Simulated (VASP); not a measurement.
# ZnSnP2 (I-42d) in VASP: further runs

Aim: see how the results for ZnSnP2 move with the level of theory and the settings. Levels: r2SCAN, PBE. Tasks: relaxation of cell and atoms.

Everything below comes from runs of VASP 6.6.1. Logs are shortened: lines on timing, memory, paths and dates and some standing lists are left out, and cuts for length are marked.

**1. The cell of the first run**

The structure is tetragonal, space group I-42d (No. 122). Conventional cell: a = 5.702 Å, b = 5.702 Å, c = 11.435 Å, α = 90.00°, β = 90.00°, γ = 90.00°. Within 3.2 Å of Zn (site symmetry -4) lie 4 P at 2.40 Å. P (site symmetry 2) has 2 Zn at 2.40 Å and 2 Sn at 2.55 Å within 3.2 Å. Within 3.4 Å of Sn (site symmetry -4) lie 4 P at 2.55 Å.

**2. Relaxation of cell and atoms, r2SCAN**

Input file POSCAR:

```
ZnSnP2
1.0
   -2.8511659482      2.8511659482      5.7173610534
    2.8511659482     -2.8511659482      5.7173610534
    2.8511659482      2.8511659482     -5.7173610534
Zn P Sn
2 4 2
Direct
    0.0000000000      0.0000000000      0.0000000000
    0.7500000000      0.2500000000      0.5000000000
    0.3750000000      0.3527996234      0.4777996234
    0.1027996234      0.6250000000     -0.0222003766
    0.8750000000      0.8972003766      0.5222003766
    0.6472003766      0.1250000000      0.0222003766
    0.5000000000      0.5000000000      0.0000000000
    0.2500000000      0.7500000000      0.5000000000
```

Input file INCAR.step1:

```
PREC = Accurate ; ENCUT = 550
ISMEAR = -1 ; SIGMA = 0.02
LREAL = F ; LASPH = T
NELM = 120 ; GGA = PE
ALGO = Normal ; EDIFF = 1E-5
LWAVE = T ; LCHARG = F
GGA_COMPAT = F ; IBRION = 2
ISIF = 3 ; EDIFFG = -0.005
NELMIN = 4 ; NSW = 100
KPAR = 4
```

Input file INCAR.step2:

```
PREC = Accurate ; ENCUT = 550
EDIFF = 1E-7 ; ISMEAR = -1
SIGMA = 0.02 ; LREAL = F
LASPH = T ; NELM = 120
ALGO = Normal ; ISIF = 3
LWAVE = F ; LCHARG = F
METAGGA = R2SCAN ; LMIXTAU = T
IBRION = 2 ; NSW = 80
EDIFFG = -0.005 ; ISTART = 1
GGA_COMPAT = F ; NELMIN = 4
KPAR = 4
```

Input file KPOINTS:

```
Automatic mesh
0
Gamma
  6 6 6
```

Potentials or basis: VASP PAW PBE potentials, release 64 (Zn, P, Sn_d).

Started as:

```console
> cat potpaw_PBE.64/Zn/POTCAR potpaw_PBE.64/P/POTCAR potpaw_PBE.64/Sn_d/POTCAR > POTCAR
> cp INCAR.step1 INCAR
> mpirun -np 4 vasp_std > vasp.out
> cp INCAR.step2 INCAR
> mpirun -np 4 vasp_std > vasp.out
```

OUTCAR:

```text
PREC = Accurate
   ENCUT = 550
   EDIFF = 1E-7
   ISMEAR = -1
   LREAL = F
   LASPH = T
   NELM = 120
   ISIF = 3
   METAGGA = R2SCAN
   IBRION = 2
   NSW = 80
   EDIFFG = -0.005
   ISTART = 1
   NELMIN = 4

 ion  position               nearest neighbor table
   1  0.000  0.000  0.000-   3 2.40   4 2.40   6 2.40   5 2.40
   2  0.750  0.250  0.500-   3 2.40   4 2.40   5 2.40   6 2.40
   3  0.375  0.353  0.478-   1 2.40   2 2.40   7 2.55   8 2.55
   4  0.103  0.625  0.978-   1 2.40   2 2.40   8 2.55   7 2.55
   5  0.875  0.897  0.522-   2 2.40   1 2.40   8 2.55   7 2.55
   6  0.647  0.125  0.022-   1 2.40   2 2.40   7 2.55   8 2.55
   7  0.500  0.500  0.000-   4 2.55   6 2.55   3 2.55   5 2.55
   8  0.250  0.750  0.500-   3 2.55   5 2.55   4 2.55   6 2.55

  LATTYP: Found a body centered tetragonal cell.
 ALAT       =     5.7023318964
 C/A-ratio  =     2.0052712319

  Lattice vectors:

 A1 = (  -2.8511659482,   2.8511659482,   5.7173610534)
 A2 = (   2.8511659482,  -2.8511659482,   5.7173610534)
 A3 = (   2.8511659482,   2.8511659482,  -5.7173610534)

Analysis of symmetry for initial positions (statically):
=====================================================================
 Subroutine PRICEL returns:
 Original cell was already a primitive cell.

 Routine SETGRP: Setting up the symmetry group for a
 body centered tetragonal supercell.

 Subroutine GETGRP returns: Found  8 space group operations
 (whereof  4 operations were pure point group operations)
 out of a pool of 16 trial point group operations.

The static configuration has the point symmetry S_4 .
 The point group associated with its full space group is D_2d.

Analysis of symmetry for dynamics (positions and initial velocities):
=====================================================================
 Subroutine PRICEL returns:
 Original cell was already a primitive cell.

 Routine SETGRP: Setting up the symmetry group for a
 body centered tetragonal supercell.

 Subroutine GETGRP returns: Found  8 space group operations
 (whereof  4 operations were pure point group operations)
 out of a pool of 16 trial point group operations.

The dynamic configuration has the point symmetry S_4 .
 The point group associated with its full space group is D_2d.

 Subroutine INISYM returns: Found  8 space group operations
 (whereof  4 operations are pure point group operations),
 and found     1 'primitive' translations

----------------------------------------------------------------------------------------

                                     Primitive cell

  volume of cell :     185.9091

  direct lattice vectors                    reciprocal lattice vectors
    -2.851165948  2.851165948  5.717361053     0.000000000  0.175366853  0.087452934
     2.851165948 -2.851165948  5.717361053     0.175366853  0.000000000  0.087452934
     2.851165948  2.851165948 -5.717361053     0.175366853  0.175366853  0.000000000

  length of vectors
     6.996178381  6.996178381  6.996178381     0.195963131  0.195963131  0.248006182

  position of ions in fractional coordinates (direct lattice)
     0.000000000  0.000000000  0.000000000
     0.750000000  0.250000000  0.500000000
     0.375000000  0.352799623  0.477799623
     0.102799623  0.625000000  0.977799623
     0.875000000  0.897200377  0.522200377
     0.647200377  0.125000000  0.022200377
     0.500000000  0.500000000  0.000000000
     0.250000000  0.750000000  0.500000000

  ion indices of the primitive-cell ions
   primitive index   ion index
                 1           1
                 2           2
                 3           3
                 4           4
                 5           5
                 6           6
                 7           7
                 8           8

----------------------------------------------------------------------------------------

 KPOINTS: Automatic mesh

Automatic generation of k-mesh.
 Grid dimensions read from file:
 generate k-points for:    6    6    6

 Generating k-lattice:

  Cartesian coordinates                     Fractional coordinates (reciprocal lattice)
     0.000000000  0.029227809  0.014575489     0.166666667  0.000000000  0.000000000
     0.029227809  0.000000000  0.014575489     0.000000000  0.166666667  0.000000000
     0.029227809  0.029227809  0.000000000     0.000000000  0.000000000  0.166666667

  Length of vectors
     0.032660522  0.032660522  0.041334364

  Shift w.r.t. Gamma in fractional coordinates (k-lattice)
     0.000000000  0.000000000  0.000000000

 Subroutine IBZKPT returns following result:
 ===========================================

 Found     30 irreducible k-points:

 Following reciprocal coordinates:
            Coordinates               Weight
  0.000000  0.000000  0.000000      1.000000
  0.166667  0.000000  0.000000      8.000000
  0.333333 -0.000000  0.000000      8.000000
  0.500000  0.000000  0.000000      4.000000
  0.166667  0.166667  0.000000      8.000000
  0.333333  0.166667  0.000000     16.000000
[... 16 lines left out ...]
 -0.333333 -0.333333  0.166667      8.000000
 -0.166667 -0.333333  0.166667      8.000000
 [... further k-points ...]
   k-points           NKPTS =     30   k-points in BZ     NKDIM =     30   number of bands    NBANDS=     43
   number of dos      NEDOS =    301   number of ions     NIONS =      8
   total plane-waves  NPLWV = 157464
   dimension x,y,z NGX =    54 NGY =   54 NGZ =   54
   dimension x,y,z NGXF=   108 NGYF=  108 NGZF=  108
   ions per type =               2   4   2
   NGX,Y,Z   is equivalent  to a cutoff of  12.83, 12.83, 12.83 a.u.
   NGXF,Y,Z  is equivalent  to a cutoff of  25.66, 25.66, 25.66 a.u.
 SYSTEM =  unknown system
   PREC   = accura    normal or accurate (medium, high low for compatibility)
   ISTART =      1    job   : 0-new  1-cont  2-samecut
   ICHARG =      0    charge: 1-file 2-atom 10-const
   ISPIN  =      1    spin polarized calculation?
   LNONCOLLINEAR =      F non collinear calculations
   LSORBIT =      F    spin-orbit coupling
   LASPH  =      T    aspherical Exc in radial PAW
   ENCUT  =  550.0 eV  40.42 Ry    6.36 a.u.  13.38 13.38 13.38*2*pi/ulx,y,z
   NELM   =    120;   NELMIN=  4; NELMDL=  0     # of ELM steps
   EDIFF  = 0.1E-06   stopping-criterion for ELM
   LREAL  =      F    real-space projection
   EDIFFG = -.5E-02   stopping-criterion for IOM
   NSW    =     80    number of steps for IOM
   IBRION =      2    ionic relax: 0-MD 1-quasi-New 2-CG
   NFREE  =      1    steps in history (QN), initial steepest desc. (CG)
   ISIF   =      3    stress and relaxation
   ISYM   =      2    0-nonsym 1-usesym 2-fastsym
   POTIM  = 0.5000    time-step for ionic-motion
   TEBEG  =    0.0;   TEEND  =   0.0 temperature during run
   PSTRESS=    0.0 pullay stress
   NELECT =      72.0000    total number of electrons
   NUPDOWN=      -1.0000    fix difference up-down
   EMIN   =  10.00;   EMAX   =-10.00  energy-range for DOS
   EFERMI =   0.00;   METHOD = LEGACY
   ISMEAR =    -1;   SIGMA  =   0.02  broadening in eV -4-tet -1-fermi 0-gaus
   EFERMI_NEDOS =   21; number of points for ismear=-14 and -15
   IALGO  =     38    algorithm
   IMIX   =      4    mixing-type and parameters
     AMIX     =   0.40;   BMIX     =  1.00
     AMIX_MAG =   1.60;   BMIX_MAG =  1.00
  volume/ion in A,a.u.               =      23.24       156.82
  Fermi-wavevector in a.u.,A,eV,Ry     =   1.193307  2.255023 19.374441  1.423981
  Thomas-Fermi vector in A             =   2.329324
   LORBIT       =      0    0 simple, 1 ext, 2 COOP (PROOUT), +10 PAW based schemes
   METAGGA = R2SCAN    functional components
   LHFCALC =     F    Hartree Fock is set to
   AEXX    =    0.0000 exact exchange contribution
   IVDW    =     0    specifies the selected vdW correction
   LEPSILON=     F    determine dielectric tensor
   LRPA    =     F    only Hartree local field effects (RPA)
 conjugate gradient relaxation of ions
 non-spin polarized calculation
  energy-cutoff  :      550.00
  volume of cell :      185.91
 maximum number of plane-waves:      5480
 NGX is ok and might be reduce to    54
   NGX = 27   NGY = 27   NGZ = 27

--------------------------------------- Ionic step        1  -------------------------------------------

 number of electron      72.0000019 magnetization

 Free energy of the ion-electron system (eV)
  ---------------------------------------------------
  ext. energy  EPLUGINS =         0.00000000
  ---------------------------------------------------
  free energy    TOTEN  =      -105.34682833 eV

  energy without entropy =     -105.34682833  energy(sigma->0) =     -105.34682833

 E-fermi :   4.6670     XC(G=0): -10.0477

 val. band max:        4.2225655680   @ k =   0.0000   0.0000   0.0000
 cond. band min:       5.3109089502   @ k =   0.0000   0.0000   0.0000
 fundamental gap:      1.0883433822
 Fermi energy:         4.6670071013

 k-point     1 :       0.0000    0.0000    0.0000
  band No.  band energies     occupation
      1     -17.9680      2.00000
      2     -17.9680      2.00000
      3     -17.9677      2.00000
      4     -17.9484      2.00000
      5     -17.9373      2.00000
      6     -17.9373      2.00000
[... 1243 lines left out ...]
 POSITION                                       TOTAL-FORCE (eV/Angst)
 -----------------------------------------------------------------------------------
      0.00000     -0.00000      0.00000        -0.000000      0.000000      0.000000
      0.00000      2.82361      2.83127        -0.000000      0.000000     -0.000000
      1.28970      1.41180      1.41563         0.007359      0.000000     -0.000000
      4.23541      1.28970     -1.41563         0.000000      0.007359     -0.000000
      1.53391      1.41180      7.07817        -0.007359      0.000000     -0.000000
     -1.41180      1.53391      4.24690        -0.000000     -0.007359     -0.000000
      0.00000      0.00000      5.66254         0.000000      0.000000     -0.000000
      2.82361      0.00000      2.83127        -0.000000      0.000000     -0.000000
 -----------------------------------------------------------------------------------
    total drift:                                0.000003      0.000003      0.000004

  FREE ENERGIE OF THE ION-ELECTRON SYSTEM (eV)
  ---------------------------------------------------
  free  energy   TOTEN  =      -105.3846301101 eV

  energy  without entropy=     -105.3846301101  energy(sigma->0) =     -105.38463011

--------------------------------------- Ionic step        5  -------------------------------------------

 number of electron      72.0000017 magnetization

 Free energy of the ion-electron system (eV)
  ---------------------------------------------------
  ext. energy  EPLUGINS =         0.00000000
  ---------------------------------------------------
  free energy    TOTEN  =      -105.38463197 eV

  energy without entropy =     -105.38463197  energy(sigma->0) =     -105.38463197

 E-fermi :   4.9135     XC(G=0): -10.1856

 val. band max:        4.5203991640   @ k =   0.0000   0.0000   0.0000
 cond. band min:       5.7844360041   @ k =   0.0000   0.0000   0.0000
 fundamental gap:      1.2640368401
 Fermi energy:         4.9134565273

 k-point     1 :       0.0000    0.0000    0.0000
  band No.  band energies     occupation
      1     -17.7159      2.00000
      2     -17.7159      2.00000
      3     -17.7157      2.00000
      4     -17.6939      2.00000
      5     -17.6812      2.00000
      6     -17.6812      2.00000
[... 1108 lines left out ...]
 VOLUME and BASIS-vectors are now :
 -----------------------------------------------------------------------------
  energy-cutoff  :      550.00
  volume of cell :      180.59
      direct lattice vectors                 reciprocal lattice vectors
    -2.823792795  2.823792795  5.662064535     0.000000000  0.177066816  0.088307012
     2.823792795 -2.823792795  5.662064535     0.177066816  0.000000000  0.088307012
     2.823792795  2.823792795 -5.662064535     0.177066816  0.177066816  0.000000000

 POSITION                                       TOTAL-FORCE (eV/Angst)
 -----------------------------------------------------------------------------------
      0.00000      0.00000      0.00000         0.000000     -0.000000      0.000000
      0.00000      2.82379      2.83103         0.000000      0.000000      0.000000
      1.29009      1.41190      1.41552         0.004471     -0.000000     -0.000000
      4.23569      1.29009     -1.41552        -0.000000      0.004471     -0.000000
      1.53370      1.41190      7.07758        -0.004471      0.000000      0.000000
     -1.41190      1.53370      4.24655         0.000000     -0.004471      0.000000
      0.00000      0.00000      5.66206        -0.000000      0.000000     -0.000000
      2.82379      0.00000      2.83103        -0.000000      0.000000     -0.000000
 -----------------------------------------------------------------------------------
    total drift:                                0.000003      0.000003      0.000004

  FREE ENERGIE OF THE ION-ELECTRON SYSTEM (eV)
  ---------------------------------------------------
  free  energy   TOTEN  =      -105.3846319748 eV

  energy  without entropy=     -105.3846319748  energy(sigma->0) =     -105.38463197

 reached required accuracy - stopping structural energy minimisation
```

Wall time 72 min (4 MPI ranks of Intel Xeon Platinum 8259CL at 2.50GHz (Skylake/Cascade Lake), shared host); peak memory 0.63 GiB.

Results:

* Free energy: -105.3846 eV
* Relaxed volume: 22.57 Å³/atom
* Relaxed cell: a = 6.929 Å, b = 6.929 Å, c = 6.929 Å, α = 131.90°, β = 131.90°, γ = 70.39°
* Space group after relaxing (to 0.1 Å): I-42d (No. 122)
* Energy gained by relaxing: 4.7 meV/atom
* Ionic steps: 5
* Pressure after relaxing: 0.0 GPa
* Largest force after relaxing: 0.004 eV/Å
* Band gap on the k mesh: 1.26 eV

Forces in eV/Å, atoms in the order of the input:
```
Zn   0.000  0.000  0.000
Zn   0.000  0.000  0.000
P    0.004  0.000  0.000
P    0.000  0.004  0.000
P   -0.004  0.000  0.000
P    0.000 -0.004  0.000
Sn   0.000  0.000  0.000
Sn   0.000  0.000  0.000
```

The path:
| step | energy change (eV) | largest force (eV/Å) | pressure (GPa) | volume (Å³) |
| --- | --- | --- | --- | --- |
| 1 | 0.0000 | 0.1055 | -2.11 | 185.91 |
| 2 | -0.0276 | 0.0507 | 1.23 | 177.80 |
| 3 | -0.0378 | 0.0052 | 0.04 | 180.48 |
| 4 | -0.0378 | 0.0074 | -0.01 | 180.58 |
| 5 | -0.0378 | 0.0045 | -0.01 | 180.59 |

Final structure:
```xyz
8
Lattice="-2.8238 2.8238 5.6621 2.8238 -2.8238 5.6621 2.8238 2.8238 -5.6621" Properties=species:S:1:pos:R:3 pbc="T T T"
Zn    0.0000    0.0000    0.0000
Zn    0.0000    2.8238    2.8310
P     1.2901    1.4119    1.4155
P     4.2357    1.2901   -1.4155
P     1.5337    1.4119    7.0776
P    -1.4119    1.5337    4.2465
Sn    0.0000    0.0000    5.6621
Sn    2.8238    0.0000    2.8310
```

Levels at points of the mesh, in eV from the valence-band top:
```tsv
k point	band 32	band 33	band 34	band 35	band 36	band 37	band 38	band 39	band 40	band 41
(0.00, 0.00, 0.00)	-2.59	-2.59	-0.01	0.00	0.00	1.26	1.65	1.90	3.65	3.65
(0.50, 0.00, 0.00)	-2.48	-2.32	-1.94	-1.51	-1.00	2.80	2.94	3.07	4.04	4.15
(0.50, 0.50, 0.00)	-1.61	-1.12	-1.12	-0.83	-0.83	1.46	1.46	3.22	3.22	4.57
(0.50, 0.50, 0.50)	-2.68	-1.75	-1.75	-1.42	-1.42	1.63	1.63	1.64	1.64	2.57
```

Caveat: the PAW data sets were made with another functional, which shifts forces and pressure a little; spin-orbit coupling is left out, which moves the levels of the heavy elements. A k mesh can miss the band edges.

**3. Relaxation of cell and atoms, PBE**

This run uses another cell than the first one, of 19.74 Å³/atom.

Input file INCAR:

```
SYSTEM = ZnSnP2
ALGO = Normal
EDIFF = 1E-7
EDIFFG = -0.005
ENCUT = 500
GGA = PE
GGA_COMPAT = .False.
IBRION = 2
ISIF = 3
ISMEAR = -1
LASPH = .True.
LCHARG = .False.
LREAL = .False.
LWAVE = .False.
NELM = 120
NELMIN = 4
NSW = 80
PREC = Accurate
SIGMA = 0.02
```

Input file KPOINTS:

```
k-points
0
Gamma
  6 6 6
  0 0 0
```

Input file POSCAR:

```
ZnSnP2
1.0
   -2.7024034050      2.7024034050      5.4048068100
    2.7024034050     -2.7024034050      5.4048068100
    2.7024034050      2.7024034050     -5.4048068100
Zn P Sn
2 4 2
Direct
    0.0000000000      0.0000000000      0.0000000000
    0.7500000000      0.2500000000      0.5000000000
    0.3750000000      0.3750000000      0.5000000000
    0.1250000000      0.6250000000      0.0000000000
    0.8750000000      0.8750000000      0.5000000000
    0.6250000000      0.1250000000      0.0000000000
    0.5000000000      0.5000000000      0.0000000000
    0.2500000000      0.7500000000      0.5000000000
```

Potentials or basis: VASP PAW PBE potentials, release 64 (Zn, P, Sn_d).

Started as:

```console
> cat potpaw_PBE.64/Zn/POTCAR potpaw_PBE.64/P/POTCAR potpaw_PBE.64/Sn_d/POTCAR > POTCAR
> mpirun -np 1 vasp_std > vasp.out
```

Run time: 53 min. Hardware: 1 thread of Oxide Virtual Turin-like, shared host; peak memory 0.41 GiB.

The run converged. Its results:

| Quantity | Value |
| --- | --- |
| Free energy | -33.0509 eV |
| Relaxed volume | 23.24 Å³/atom |
| Relaxed cell | a = 6.996 Å, b = 6.996 Å, c = 6.996 Å, α = 131.89°, β = 131.89°, γ = 70.40° |
| Space group after relaxing (to 0.1 Å) | I-42d (No. 122) |
| Energy gained by relaxing | 227.7 meV/atom |
| Ionic steps | 11 |
| Pressure after relaxing | 0.0 GPa |
| Largest force after relaxing | 0.003 eV/Å |
| Band gap on the k mesh | 0.69 eV |

Forces on the atoms (eV/Å):
```
Zn   0.000  0.000  0.000
Zn   0.000  0.000  0.000
P    0.003  0.000  0.000
P    0.000  0.003  0.000
P   -0.003  0.000  0.000
P    0.000 -0.003  0.000
Sn   0.000  0.000  0.000
Sn   0.000  0.000  0.000
```

Step by step:
```
step  energy change (eV)  largest force (eV/Å)  pressure (GPa)  volume (Å³)
   1              0.0000                2.2459           18.27       157.88
   2             -1.1040                0.1672           -6.87       215.09
   3             -1.7639                0.4578           -0.71       189.33
   4             -1.7640                0.4808           -0.47       188.66
   5             -1.8007                0.2999           -0.15       187.12
   6             -1.8196                0.0444            0.35       185.03
   7             -1.8209                0.0133           -0.20       186.47
   8             -1.8212                0.0032           -0.03       186.05
   9             -1.8212                0.0021           -0.05       186.08
  10             -1.8215                0.0004           -0.03       186.01
  11             -1.8216                0.0031            0.00       185.93
```

Final structure:
```
Zn P Sn
1.0
    -2.85150    2.85150    5.71670
     2.85150   -2.85150    5.71670
     2.85150    2.85150   -5.71670
Zn P Sn
2 4 2
Direct
  0.00000 0.00000 0.00000
  0.75000 0.25000 0.50000
  0.37500 0.35317 0.47817
  0.10317 0.62500 0.97817
  0.87500 0.89683 0.52183
  0.64683 0.12500 0.02183
  0.50000 0.50000 0.00000
  0.25000 0.75000 0.50000
```

Levels at points of the mesh, in eV from the valence-band top:
```
           k point  band 32  band 33  band 34  band 35  band 36  band 37  band 38  band 39  band 40  band 41
(0.00, 0.00, 0.00)    -2.40    -2.40     0.00     0.00     0.00     0.69     1.47     1.64     3.35     3.35
(0.50, 0.00, 0.00)    -2.33    -2.17    -1.80    -1.40    -0.93     2.39     2.57     2.79     3.71     3.72
(0.50, 0.50, 0.00)    -1.50    -1.04    -1.04    -0.76    -0.76     1.07     1.07     2.85     2.85     4.22
(0.50, 0.50, 0.50)    -2.52    -1.63    -1.63    -1.30    -1.30     1.39     1.39     1.46     1.46     2.32
```

Caveat: the volume moved by over 15 % at a fixed basis, so the end points are rough; semilocal functionals underestimate gaps, and a narrow one can read as zero; spin-orbit coupling is left out, which moves the levels of the heavy elements.
